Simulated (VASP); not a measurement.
# InP in VASP: notebook

Runs on InP. Level: LDA. Tasks: single point.

All numbers are computed with VASP 6.6.1; they aren't measurements. Logs are shortened: lines on timing, memory, paths and dates and some standing lists are left out, and cuts for length are marked.

**1. The cell of the first run**

The cell holds a slab with vacuum, 2 atoms: a = 4.145 Å, b = 4.145 Å, c = 28.000 Å, α = 90.00°, β = 90.00°, γ = 120.00°.

**2. Single point, LDA**

Input file INCAR:

```
SYSTEM = InP
PREC     = Accurate       ! precision mode
ENCUT    = 400            ! plane-wave cutoff, eV
EDIFF    = 1E-6           ! SCF threshold, eV
ISMEAR   = 0              ! smearing method
SIGMA    = 0.02           ! smearing width, eV
LREAL    = .False.        ! projectors in reciprocal space
LASPH    = .True.         ! aspherical terms in the spheres
NELM     = 120            ! most SCF steps
ALGO     = Normal         ! electronic algorithm
ISIF     = 2              ! what is computed and relaxed
LWAVE    = .False.        ! write WAVECAR
LCHARG   = .False.        ! write CHGCAR
LDIPOL   = .True.       
IDIPOL   = 3            
DIPOL    = 0.5 0.5 0.500
GGA      = CA             ! functional
NBANDS   = 16             ! bands
GGA_COMPAT= .False.      
NELMDL   = -8
```

Input file KPOINTS:

```
Automatic mesh
0
Gamma
  9 9 1
  0 0 0
```

Input file POSCAR:

```
InP
1.0
    4.1450000000      0.0000000000      0.0000000000
   -2.0725000000      3.5896752987      0.0000000000
    0.0000000000      0.0000000000     28.0000000000
In P
1 1
Direct
    0.3333333333      0.6666666667      0.5025535714
    0.6666666667      0.3333333333      0.4974464286
```

Potentials or basis: VASP PAW LDA potentials, release 64 (In_d, P).

Command:

```bash
cat potpaw_LDA.64/In_d/POTCAR potpaw_LDA.64/P/POTCAR > POTCAR
mpirun -np 1 vasp_std > vasp.out
```

OUTCAR:

```text
SYSTEM = InP
   PREC = Accurate
   ENCUT = 400
   EDIFF = 1E-6
   ISMEAR = 0
   LREAL = .False.
   LASPH = .True.
   NELM = 120
   ISIF = 2
   GGA = CA
   NELMDL = -8

 ion  position               nearest neighbor table
   1  0.333  0.667  0.503-   2 2.40   2 2.40   2 2.40
   2  0.667  0.333  0.497-   1 2.40   1 2.40   1 2.40

  LATTYP: Found a hexagonal cell.
 ALAT       =     4.1450000000
 C/A-ratio  =     6.7551266586

  Lattice vectors:

 A1 = (   4.1450000000,   0.0000000000,   0.0000000000)
 A2 = (  -2.0725000000,   3.5896752987,   0.0000000000)
 A3 = (   0.0000000000,   0.0000000000,  28.0000000000)

Analysis of symmetry for initial positions (statically):
=====================================================================
 Subroutine PRICEL returns:
 Original cell was already a primitive cell.

 Routine SETGRP: Setting up the symmetry group for a
 hexagonal supercell.

 Subroutine GETGRP returns: Found  6 space group operations
 (whereof  6 operations were pure point group operations)
 out of a pool of 24 trial point group operations.

The static configuration has the point symmetry C_3v.

Analysis of symmetry for dynamics (positions and initial velocities):
=====================================================================
 Subroutine PRICEL returns:
 Original cell was already a primitive cell.

 Routine SETGRP: Setting up the symmetry group for a
 hexagonal supercell.

 Subroutine GETGRP returns: Found  6 space group operations
 (whereof  6 operations were pure point group operations)
 out of a pool of 24 trial point group operations.

The dynamic configuration has the point symmetry C_3v.

 Subroutine INISYM returns: Found  6 space group operations
 (whereof  6 operations are pure point group operations),
 and found     1 'primitive' translations

----------------------------------------------------------------------------------------

                                     Primitive cell

  volume of cell :     416.6177

  direct lattice vectors                    reciprocal lattice vectors
     4.145000000  0.000000000  0.000000000     0.241254524  0.139288364  0.000000000
    -2.072500000  3.589675299  0.000000000     0.000000000  0.278576728  0.000000000
     0.000000000  0.000000000 28.000000000     0.000000000  0.000000000  0.035714286

  length of vectors
     4.145000000  4.145000000 28.000000000     0.278576728  0.278576728  0.035714286

  position of ions in fractional coordinates (direct lattice)
     0.333333333  0.666666667  0.502553571
     0.666666667  0.333333333  0.497446429

  ion indices of the primitive-cell ions
   primitive index   ion index
                 1           1
                 2           2

----------------------------------------------------------------------------------------

 KPOINTS: Automatic mesh

Automatic generation of k-mesh.
 Grid dimensions read from file:
 generate k-points for:    9    9    1

 Generating k-lattice:

  Cartesian coordinates                     Fractional coordinates (reciprocal lattice)
     0.026806058  0.015476485  0.000000000     0.111111111  0.000000000  0.000000000
     0.000000000  0.030952970  0.000000000     0.000000000  0.111111111  0.000000000
     0.000000000  0.000000000  0.035714286     0.000000000  0.000000000  1.000000000

  Length of vectors
     0.030952970  0.030952970  0.035714286

  Shift w.r.t. Gamma in fractional coordinates (k-lattice)
     0.000000000  0.000000000  0.000000000

 Subroutine IBZKPT returns following result:
 ===========================================

 Found     12 irreducible k-points:

 Following reciprocal coordinates:
            Coordinates               Weight
  0.000000  0.000000  0.000000      1.000000
  0.111111  0.000000  0.000000      6.000000
  0.222222  0.000000  0.000000      6.000000
  0.333333  0.000000  0.000000      6.000000
  0.444444  0.000000  0.000000      6.000000
  0.111111  0.111111  0.000000      6.000000
  0.222222  0.111111  0.000000     12.000000
  0.333333  0.111111  0.000000     12.000000
  0.444444  0.111111  0.000000      6.000000
  0.222222  0.222222  0.000000      6.000000
  0.333333  0.222222  0.000000     12.000000
  0.333333  0.333333  0.000000      2.000000
   k-points           NKPTS =     12   k-points in BZ     NKDIM =     12   number of bands    NBANDS=     16
   number of dos      NEDOS =    301   number of ions     NIONS =      2
   total plane-waves  NPLWV = 150528
   dimension x,y,z NGX =    28 NGY =   28 NGZ =  192
   dimension x,y,z NGXF=    56 NGYF=   56 NGZF=  384
   ions per type =               1   1
   NGX,Y,Z   is equivalent  to a cutoff of  11.23, 11.23, 11.40 a.u.
   NGXF,Y,Z  is equivalent  to a cutoff of  22.46, 22.46, 22.80 a.u.
 SYSTEM =  InP
   PREC   = accura    normal or accurate (medium, high low for compatibility)
   ISTART =      0    job   : 0-new  1-cont  2-samecut
   ICHARG =      2    charge: 1-file 2-atom 10-const
   ISPIN  =      1    spin polarized calculation?
   LNONCOLLINEAR =      F non collinear calculations
   LSORBIT =      F    spin-orbit coupling
   LASPH  =      T    aspherical Exc in radial PAW
   ENCUT  =  400.0 eV  29.40 Ry    5.42 a.u.   6.76  6.76 45.66*2*pi/ulx,y,z
   NELM   =    120;   NELMIN=  2; NELMDL= -8     # of ELM steps
   EDIFF  = 0.1E-05   stopping-criterion for ELM
   LREAL  =      F    real-space projection
   EDIFFG = 0.1E-04   stopping-criterion for IOM
   NSW    =      0    number of steps for IOM
   IBRION =     -1    ionic relax: 0-MD 1-quasi-New 2-CG
   NFREE  =      0    steps in history (QN), initial steepest desc. (CG)
   ISIF   =      2    stress and relaxation
   ISYM   =      2    0-nonsym 1-usesym 2-fastsym
   POTIM  = 0.5000    time-step for ionic-motion
   TEBEG  =    0.0;   TEEND  =   0.0 temperature during run
   PSTRESS=    0.0 pullay stress
   NELECT =      18.0000    total number of electrons
   NUPDOWN=      -1.0000    fix difference up-down
   EMIN   =  10.00;   EMAX   =-10.00  energy-range for DOS
   EFERMI =   0.00;   METHOD = LEGACY
   ISMEAR =     0;   SIGMA  =   0.02  broadening in eV -4-tet -1-fermi 0-gaus
   EFERMI_NEDOS =   21; number of points for ismear=-14 and -15
   IALGO  =     38    algorithm
   IMIX   =      4    mixing-type and parameters
     AMIX     =   0.40;   BMIX     =  1.00
     AMIX_MAG =   1.60;   BMIX_MAG =  1.00
  volume/ion in A,a.u.               =     208.31      1405.74
  Fermi-wavevector in a.u.,A,eV,Ry     =   0.574451  1.085555  4.489842  0.329994
  Thomas-Fermi vector in A             =   1.616145
   LORBIT       =      0    0 simple, 1 ext, 2 COOP (PROOUT), +10 PAW based schemes
   GGA     = CA    functional components
   LHFCALC =     F    Hartree Fock is set to
   AEXX    =    0.0000 exact exchange contribution
   IVDW    =     0    specifies the selected vdW correction
   LEPSILON=     F    determine dielectric tensor
   LRPA    =     F    only Hartree local field effects (RPA)
 non-spin polarized calculation
 Gauss-broadening in eV      SIGMA  =   0.02
  energy-cutoff  :      400.00
  volume of cell :      416.62
 maximum number of plane-waves:      7602
 NGX is ok and might be reduce to    28
   NGX = 13   NGY = 13   NGZ = 91

 dipolmoment           0.000000      0.000000      0.000001 electrons x Angstroem

 number of electron      17.9999995 magnetization

 dipolmoment           0.000000      0.000000     -0.023416 electrons x Angstroem

 Free energy of the ion-electron system (eV)
  ---------------------------------------------------
  ext. energy  EPLUGINS =         0.00000000
  ---------------------------------------------------
  free energy    TOTEN  =        -8.51202463 eV

  energy without entropy =       -8.51202463  energy(sigma->0) =       -8.51202463

 E-fermi :  -3.9717     XC(G=0):  -1.6047

 val. band max:       -4.1237790548   @ k =   0.3333   0.3333   0.0000
 cond. band min:      -3.3357941842   @ k =   0.0000   0.0000   0.0000
 fundamental gap:      0.7879848705
 Fermi energy:        -3.9716961788

 k-point     1 :       0.0000    0.0000    0.0000
  band No.  band energies     occupation
      1     -18.5759      2.00000
      2     -18.4363      2.00000
      3     -18.4363      2.00000
      4     -18.2443      2.00000
      5     -18.2443      2.00000
      6     -14.6234      2.00000
[... 8 lines left out ...]
     15       1.2012      0.00000
     16       1.5531      0.00000

 k-point     2 :       0.1111    0.0000    0.0000
  band No.  band energies     occupation
      1     -18.5725      2.00000
      2     -18.4317      2.00000
      3     -18.4242      2.00000
      4     -18.2486      2.00000
      5     -18.2451      2.00000
      6     -14.5173      2.00000
[... 8 lines left out ...]
     15       1.3338      0.00000
     16       1.6170      0.00000

 k-point     3 :       0.2222    0.0000    0.0000
  band No.  band energies     occupation
      1     -18.5726      2.00000
      2     -18.4124      2.00000
      3     -18.3935      2.00000
      4     -18.2593      2.00000
      5     -18.2469      2.00000
      6     -14.2070      2.00000
[... 8 lines left out ...]
     15       1.8653      0.00000
     16       2.2026      0.00000

 k-point     4 :       0.3333    0.0000    0.0000
  band No.  band energies     occupation
      1     -18.5826      2.00000
      2     -18.3821      2.00000
      3     -18.3583      2.00000
      4     -18.2712      2.00000
      5     -18.2487      2.00000
      6     -13.7401      2.00000
[... 8 lines left out ...]
     15       2.6819      0.00000
     16       2.9843      0.00000
[... 96 lines left out ...]
 k-point    10 :       0.2222    0.2222    0.0000
  band No.  band energies     occupation
      1     -18.5656      2.00000
      2     -18.3945      2.00000
      3     -18.3414      2.00000
      4     -18.2723      2.00000
      5     -18.2537      2.00000
      6     -13.4827      2.00000
[... 8 lines left out ...]
     15       2.8971      0.00000
     16       3.0494      0.00000

 k-point    11 :       0.3333    0.2222    0.0000
  band No.  band energies     occupation
      1     -18.5611      2.00000
      2     -18.3769      2.00000
      3     -18.3385      2.00000
      4     -18.2754      2.00000
      5     -18.2576      2.00000
      6     -13.0984      2.00000
[... 8 lines left out ...]
     15       3.8032      0.00000
     16       3.9219      0.00000

 k-point    12 :       0.3333    0.3333    0.0000
  band No.  band energies     occupation
      1     -18.5502      2.00000
      2     -18.3745      2.00000
      3     -18.3439      2.00000
      4     -18.2736      2.00000
      5     -18.2620      2.00000
      6     -12.9437      2.00000
[... 8 lines left out ...]
     15       3.6096      0.00000
     16       4.0964      0.00000

------------------------ aborting loop because EDIFF is reached ----------------------------------------

 vacuum level on the upper side and lower side of the slab       (xc-potential included)        -0.147         0.132

  FORCE on cell =-STRESS in cart. coord.  units (eV):
  Direction    XX          YY          ZZ          XY          YZ          ZX
  --------------------------------------------------------------------------------------
  -------------------------------------------------------------------------------------
  Total        0.5121554      0.5121554     -0.0028636      0.0000000      0.0000000      0.0000000
  in kB        1.9695844      1.9695844     -0.0110124      0.0000000      0.0000000      0.0000000
  external PRESSURE =       1.3093855 kB  Pullay stress =       0.0000000 kB

 VOLUME and BASIS-vectors are now :
 -----------------------------------------------------------------------------
  energy-cutoff  :      400.00
  volume of cell :      416.62
      direct lattice vectors                 reciprocal lattice vectors
     4.145000000  0.000000000  0.000000000     0.241254524  0.139288364  0.000000000
    -2.072500000  3.589675299  0.000000000     0.000000000  0.278576728  0.000000000
     0.000000000  0.000000000 28.000000000     0.000000000  0.000000000  0.035714286

 POSITION                                       TOTAL-FORCE (eV/Angst)
 -----------------------------------------------------------------------------------
     -0.00000      2.39312     14.07150        -0.000000     -0.000000      0.100625
      2.07250      1.19656     13.92850         0.000000      0.000000     -0.100625
 -----------------------------------------------------------------------------------
    total drift:                               -0.000000      0.000000     -0.000208

  FREE ENERGIE OF THE ION-ELECTRON SYSTEM (eV)
  ---------------------------------------------------
  free  energy   TOTEN  =        -8.5120246326 eV

  energy  without entropy=       -8.5120246326  energy(sigma->0) =       -8.51202463

 vacuum level on the upper side and lower side of the slab         1.076         1.360
```

Wall time 2 min (1 thread of Intel Xeon 8481C, shared host); peak memory 0.32 GiB.

Results:

```yaml
Free_energy: -8.5120 eV
Largest_force: 0.101 eV/Å
Band_gap_on_the_k_mesh: 0.79 eV (least direct gap 1.27 eV)
```

Forces on the atoms (eV/Å):
```
In   0.000  0.000  0.101
P    0.000  0.000 -0.101
```

Caveat: semilocal functionals underestimate gaps, and a narrow one can read as zero; spin-orbit coupling is left out, which moves the levels of the heavy elements.

[end of part 1 of 3]
